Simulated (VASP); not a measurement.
## CsI: single point with PBEsol

CsI:

```xyz
2
Lattice="4.4781 -0.0010 0.0913 -0.0010 4.4782 -0.0035 0.0913 -0.0035 4.5348" Properties=species:S:1:pos:R:3 pbc="T T T"
Cs   -0.0329    0.0483   -0.0085
I     2.3171    2.1886    2.3199
```

This cell differs from its parent crystal: atoms moved at random and the cell strained at random.

```
Program                : VASP 6.6.1
Task                   : single point
Functional             : PBEsol
Potentials or basis    : VASP PAW PBE potentials, release 64 (Cs_sv, I)
Cutoff                 : 500 eV
k mesh                 : 6 × 6 × 6
Occupations            : gaussian, width 0.02 eV
Spin                   : no spin polarisation
Dipole correction      : no
Further INCAR settings : ALGO = Normal; EDIFF = 1e-06; NBANDS = 15
```

- Pressure: 0.2 GPa
- Largest force: 0.102 eV/Å
- Band gap on the k mesh: 3.83 eV (least direct gap 3.91 eV)

Forces on the atoms (eV/Å):
```
Cs   0.055 -0.086 -0.001
I   -0.055  0.086  0.001
```

Stress tensor (GPa, compression positive):
```
 0.31 -0.05 -0.32
-0.05  0.31  0.01
-0.32  0.01  0.10
```

Levels at points of the mesh, in eV from the valence-band top:
```
           k point  band 4  band 5  band 6  band 7  band 8  band 9  band 10  band 11  band 12  band 13
(0.00, 0.00, 0.00)   -6.99   -6.98   -0.13   -0.08   -0.08    3.83     3.99     4.02     7.71     7.76
(0.50, 0.00, 0.00)   -6.92   -6.91   -1.73   -0.35   -0.26    5.08     6.51     6.63     6.84     8.00
(0.00, 0.50, 0.00)   -6.93   -6.91   -1.74   -0.38   -0.22    5.07     6.52     6.66     6.84     7.74
(0.50, 0.50, 0.00)   -7.43   -6.87   -0.93   -0.92   -0.06    4.12     4.75     5.97     5.99     9.72
(0.00, 0.00, 0.50)   -6.91   -6.91   -1.72   -0.28   -0.28    5.05     6.48     6.62     6.76     8.10
(0.50, 0.00, 0.50)   -7.41   -6.86   -0.96   -0.86    0.00    4.10     4.87     6.06     6.10     9.58
(0.00, 0.50, 0.50)   -7.41   -6.87   -0.93   -0.90    0.00    4.10     4.85     6.07     6.11     9.60
(0.50, 0.50, 0.50)   -7.30   -7.26   -1.48   -1.47   -1.45    6.95     7.21     7.33     7.89     8.08
```

It took 3 min on 1 thread of Intel Xeon 8259CL (shared host), peak memory 0.3 GiB.

Caveat: the cell differs from its parent crystal (atoms moved at random and the cell strained at random); the PAW data sets were made with another functional, which shifts forces and pressure a little; spin-orbit coupling is left out, which moves the levels of the heavy elements. A k mesh can miss the band edges.
